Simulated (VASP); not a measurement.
Runs of VASP 6.6.1 on AlNi. The structure is that of space group Pm-3m (No. 221), or close to it. The cells are those of the table. 

```tsv
task	cell	cutoff (eV)	gap on the mesh (eV)	pressure (GPa)
single point	a = 2.800, b = 2.800, c = 2.811 Å, 2 atoms	520	none	12.3
single point	a = 2.951, b = 2.951, c = 2.962 Å, 2 atoms	520	none	-13.6
single point	a = 2.915, b = 2.915, c = 2.926 Å, 2 atoms	520	none	-9.1
single point	a = 2.887, b = 2.887, c = 2.898 Å, 2 atoms	520	none	-5.0
relaxation of shape and atoms at fixed volume	relaxed from a = 2.740, b = 2.740, c = 2.749 Å, 2 atoms	600	none	29.1
single point	a = 2.740, b = 2.740, c = 2.748 Å, 2 atoms	520	none	(b)
single point	a = 2.771, b = 2.771, c = 2.780 Å, 2 atoms	520	none	20.0
single point	a = 2.830, b = 2.830, c = 2.840 Å, 2 atoms	520	none	(a)
```

Alike in all rows: level PBEsol; potentials or basis VASP PAW PBE potentials, release 64 (Al, Ni); no spin polarisation; k mesh 16 × 16 × 14; smearing gaussian 0.1 eV.

Task: Fill in the values left out.

Result: (a) 5.6; (b) 29.5.

Caveats: the PAW data sets were made with another functional, which shifts forces and pressure a little; the cell stands under pressure (at least some runs); the cell stands under tension (at least some runs).

A gap of «none» marks levels without a gap at the run's occupations.

Wall times with 2 atoms in the input: PBEsol cell relaxation, 64 s; PBEsol single point (7 runs), 97 s to 3.1 min each. They ran on one MPI rank of Intel Xeon Platinum 8259CL (Skylake/Cascade Lake). Launch command: `mpirun -np 1 vasp_std > vasp.out`. This isn't a like-for-like benchmark. The hosts were shared, so the times are rough.
